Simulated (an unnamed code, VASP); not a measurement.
I in VASP and in the unnamed code

```
CELL_PARAMETERS angstrom
-1.59560 1.59560 4.20717
1.59560 -1.59560 4.20717
1.59560 1.59560 -4.20717
ATOMIC_POSITIONS crystal
I 0.00000 0.00000 0.00000
```

Change from the starting cell: functional pbe, volume scaled by 0.96, PAW files.

Alike in both runs: task electric field gradients; functional PBE; k mesh 18 × 18 × 18; occupations fermi-dirac, width 0.08 eV; no spin polarisation.

```csv
,VASP,unnamed code
version,VASP 6.6.1,unnamed code
potentials or method,"VASP PAW PBE potentials, release 64 (I)","PAW with the unnamed code's default frozen-core files, scalar-relativistic"
plane-wave cutoff (eV),520,420
valence electrons in the cell,7,17
```

The unnamed code gave:

| Item | Value |
| --- | --- |
| pressure (GPa) | 1.2 |
| traceless stress, the component that is largest in VASP (GPa) | -0.93 |
| size of Vzz on the site where it differs most (V/Å²) | 801.6 |

Task: Estimate VASP's values.

Result: Pressure (GPa): 1.1; traceless stress, the component that is largest in VASP (GPa): -0.89; size of Vzz on the site where it differs most (V/Å²): 780.2.

VASP's potentials hold 7 valence electrons a cell and the unnamed code's 17, so a difference there can come from the potentials and not from the codes.

Spin-orbit coupling is off throughout.

Time and hardware:

- unnamed code: 18 s of wall time on 1 thread of an Arm Neoverse V2, started by `dft run input.yaml --threads 1 --pin off --max-ram 2048MiB --backend cpu --events-out ev --progress --plain --runs-dir out`.

Each time is that of a single run on a shared host, so it is rough. A time includes anything else that the run computed. The unnamed code was a development build.
